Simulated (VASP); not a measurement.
# HfO2 (m.bgw) (Fm-3m) in VASP: single point with PBE

Aim: the single point of HfO2 (m.bgw) with PBE.

Program: VASP 6.6.1. These are calculated values, not measurements. Logs are shortened: lines on timing, memory, paths and dates and some standing lists are left out, and cuts for length are marked.

### 1 The cell of the first run

Symmetry: Fm-3m, No. 225, cubic system. Conventional cell: a = 5.098 Å, b = 5.098 Å, c = 5.098 Å, α = 90.00°, β = 90.00°, γ = 90.00°. Within 2.9 Å of Hf (site symmetry m-3m) lie 8 O at 2.21 Å. O (site symmetry -43m) has 4 Hf at 2.21 Å and 6 O at 2.55 Å within 2.9 Å.

### 2 Single point, PBE

The input, INCAR:

```
  PREC = Accurate
  ENCUT = 600
  EDIFF = 1E-6
  ISMEAR = 0
  SIGMA = 0.01
  LREAL = F
  LASPH = T
  NELM = 120
  ALGO = Normal
  ISIF = 2
  LWAVE = F
  LCHARG = F
  GGA = PE
  NBANDS = 18
  GGA_COMPAT = F
```

The input, KPOINTS:

```
Automatic mesh
0
Gamma
  4 4 4
```

The input, POSCAR:

```
HfO2
1.0
    0.0000000000      2.5490413281      2.5490413281
    2.5490413281      0.0000000000      2.5490413281
    2.5490413281      2.5490413281      0.0000000000
Hf O
1 2
Direct
    0.0000000000      0.0000000000      0.0000000000
    0.2500000000      0.2500000000      0.2500000000
    0.7500000000      0.7500000000      0.7500000000
```

Potentials or basis: VASP PAW PBE potentials, release 64 (Hf_pv, O).

Launch:

```
cat potpaw_PBE.64/Hf_pv/POTCAR potpaw_PBE.64/O/POTCAR > POTCAR
mpirun -np 1 vasp_std > vasp.out
```

OUTCAR:

```text
PREC = Accurate
   ENCUT = 600
   EDIFF = 1E-6
   ISMEAR = 0
   LREAL = F
   LASPH = T
   NELM = 120
   ISIF = 2
   GGA = PE

 ion  position               nearest neighbor table
   1  0.000  0.000  0.000-   3 2.21   2 2.21   3 2.21   2 2.21   3 2.21   3 2.21   2 2.21   2 2.21

   2  0.250  0.250  0.250-   1 2.21   1 2.21   1 2.21   1 2.21
   3  0.750  0.750  0.750-   1 2.21   1 2.21   1 2.21   1 2.21

  LATTYP: Found a face centered cubic cell.
 ALAT       =     5.0980826562

  Lattice vectors:

 A1 = (   0.0000000000,   2.5490413281,   2.5490413281)
 A2 = (   2.5490413281,   0.0000000000,   2.5490413281)
 A3 = (   2.5490413281,   2.5490413281,   0.0000000000)

Analysis of symmetry for initial positions (statically):
=====================================================================
 Subroutine PRICEL returns:
 Original cell was already a primitive cell.

 Routine SETGRP: Setting up the symmetry group for a
 face centered cubic supercell.

 Subroutine GETGRP returns: Found 48 space group operations
 (whereof 48 operations were pure point group operations)
 out of a pool of 48 trial point group operations.

The static configuration has the point symmetry O_h .

Analysis of symmetry for dynamics (positions and initial velocities):
=====================================================================
 Subroutine PRICEL returns:
 Original cell was already a primitive cell.

 Routine SETGRP: Setting up the symmetry group for a
 face centered cubic supercell.

 Subroutine GETGRP returns: Found 48 space group operations
 (whereof 48 operations were pure point group operations)
 out of a pool of 48 trial point group operations.

The dynamic configuration has the point symmetry O_h .

 Subroutine INISYM returns: Found 48 space group operations
 (whereof 48 operations are pure point group operations),
 and found     1 'primitive' translations

----------------------------------------------------------------------------------------

                                     Primitive cell

  volume of cell :      33.1254

  direct lattice vectors                    reciprocal lattice vectors
     0.000000000  2.549041328  2.549041328    -0.196152175  0.196152175  0.196152175
     2.549041328  0.000000000  2.549041328     0.196152175 -0.196152175  0.196152175
     2.549041328  2.549041328  0.000000000     0.196152175  0.196152175 -0.196152175

[... 66 lines left out ...]
   ENCUT  =  600.0 eV  44.10 Ry    6.64 a.u.   7.20  7.20  7.20*2*pi/ulx,y,z
   NELM   =    120;   NELMIN=  2; NELMDL= -5     # of ELM steps
   EDIFF  = 0.1E-05   stopping-criterion for ELM
   LREAL  =      F    real-space projection
   EDIFFG = 0.1E-04   stopping-criterion for IOM
   NSW    =      0    number of steps for IOM
   IBRION =     -1    ionic relax: 0-MD 1-quasi-New 2-CG
   NFREE  =      0    steps in history (QN), initial steepest desc. (CG)
   ISIF   =      2    stress and relaxation
   ISYM   =      2    0-nonsym 1-usesym 2-fastsym
   POTIM  = 0.5000    time-step for ionic-motion
   TEBEG  =    0.0;   TEEND  =   0.0 temperature during run
   PSTRESS=    0.0 pullay stress
   NELECT =      22.0000    total number of electrons
   NUPDOWN=      -1.0000    fix difference up-down
   EMIN   =  10.00;   EMAX   =-10.00  energy-range for DOS
   EFERMI =   0.00;   METHOD = LEGACY
   ISMEAR =     0;   SIGMA  =   0.01  broadening in eV -4-tet -1-fermi 0-gaus
   EFERMI_NEDOS =   21; number of points for ismear=-14 and -15
   IALGO  =     38    algorithm
   IMIX   =      4    mixing-type and parameters
     AMIX     =   0.40;   BMIX     =  1.00
     AMIX_MAG =   1.60;   BMIX_MAG =  1.00
  volume/ion in A,a.u.               =      11.04        74.51
  Fermi-wavevector in a.u.,A,eV,Ry     =   1.428331  2.699154 27.757645  2.040129
  Thomas-Fermi vector in A             =   2.548404
   LORBIT       =      0    0 simple, 1 ext, 2 COOP (PROOUT), +10 PAW based schemes
   GGA     = PE    functional components
   LHFCALC =     F    Hartree Fock is set to
   AEXX    =    0.0000 exact exchange contribution
   IVDW    =     0    specifies the selected vdW correction
   LEPSILON=     F    determine dielectric tensor
   LRPA    =     F    only Hartree local field effects (RPA)
 non-spin polarized calculation
 Gauss-broadening in eV      SIGMA  =   0.01
  energy-cutoff  :      600.00
  volume of cell :       33.13
 maximum number of plane-waves:      1124
 NGX is ok and might be reduce to    30
   NGX = 15   NGY = 15   NGZ = 15

 number of electron      21.9999994 magnetization

 Free energy of the ion-electron system (eV)
  ---------------------------------------------------
  ext. energy  EPLUGINS =         0.00000000
  ---------------------------------------------------
  free energy    TOTEN  =       -30.24756587 eV

  energy without entropy =      -30.24756587  energy(sigma->0) =      -30.24756587

 E-fermi :   4.2495     XC(G=0): -11.7498

 val. band max:        4.1365072829   @ k =   0.5000   0.5000   0.0000
 cond. band min:       7.8940758695   @ k =   0.5000   0.5000   0.0000
 fundamental gap:      3.7575685865
 Fermi energy:         4.2495216465

 k-point     1 :       0.0000    0.0000    0.0000
  band No.  band energies     occupation
      1     -25.6272      2.00000
      2     -25.6272      2.00000
      3     -25.6272      2.00000
      4     -14.4919      2.00000
      5     -11.5424      2.00000
      6      -1.1048      2.00000
[... 145 lines left out ...]
      5     -12.5967      2.00000
      6      -1.0832      2.00000
[... 10 lines left out ...]
     17      16.9171      0.00000
     18      17.4610      0.00000

------------------------ aborting loop because EDIFF is reached ----------------------------------------

  FORCE on cell =-STRESS in cart. coord.  units (eV):
  Direction    XX          YY          ZZ          XY          YZ          ZX
  --------------------------------------------------------------------------------------
  -------------------------------------------------------------------------------------
  Total       -0.8131297     -0.8131297     -0.8131297      0.0000000      0.0000000      0.0000000
  in kB      -39.3287171    -39.3287171    -39.3287171      0.0000000      0.0000000      0.0000000
  external PRESSURE =     -39.3287171 kB  Pullay stress =       0.0000000 kB

 VOLUME and BASIS-vectors are now :
 -----------------------------------------------------------------------------
  energy-cutoff  :      600.00
  volume of cell :       33.13
      direct lattice vectors                 reciprocal lattice vectors
     0.000000000  2.549041328  2.549041328    -0.196152175  0.196152175  0.196152175
     2.549041328  0.000000000  2.549041328     0.196152175 -0.196152175  0.196152175
     2.549041328  2.549041328  0.000000000     0.196152175  0.196152175 -0.196152175

 POSITION                                       TOTAL-FORCE (eV/Angst)
 -----------------------------------------------------------------------------------
      0.00000      0.00000      0.00000        -0.000000     -0.000000     -0.000000
      1.27452      1.27452      1.27452         0.000000      0.000000      0.000000
      3.82356      3.82356      3.82356        -0.000000     -0.000000     -0.000000
 -----------------------------------------------------------------------------------
    total drift:                                0.000000     -0.000000      0.000000

  FREE ENERGIE OF THE ION-ELECTRON SYSTEM (eV)
  ---------------------------------------------------
  free  energy   TOTEN  =       -30.2475658657 eV

  energy  without entropy=      -30.2475658657  energy(sigma->0) =      -30.24756587
```

stdout:

```text
POSCAR found type information on POSCAR HfO
 POSCAR found :  2 types and       3 ions
 scaLAPACK will be used
 LDA part: xc-table for (Slater+PW92), standard interpolation
 POSCAR, INCAR and KPOINTS ok, starting setup
 FFT: planning ... GRIDC
 FFT: planning ... GRID_SOFT
 FFT: planning ... GRID
 WAVECAR not read
 entering main loop
```

Wall time 8.2 s (1 thread of AMD EPYC 7R43 (Zen 3), shared host); peak memory 0.14 GiB.

What came out:

- Free energy: -30.2476 eV
- Pressure: -3.9 GPa
- Band gap on the k mesh: 3.76 eV, direct

Caveat: the k points lie up to 0.53 Å⁻¹ apart; spin-orbit coupling is left out, which moves the levels of the heavy elements.
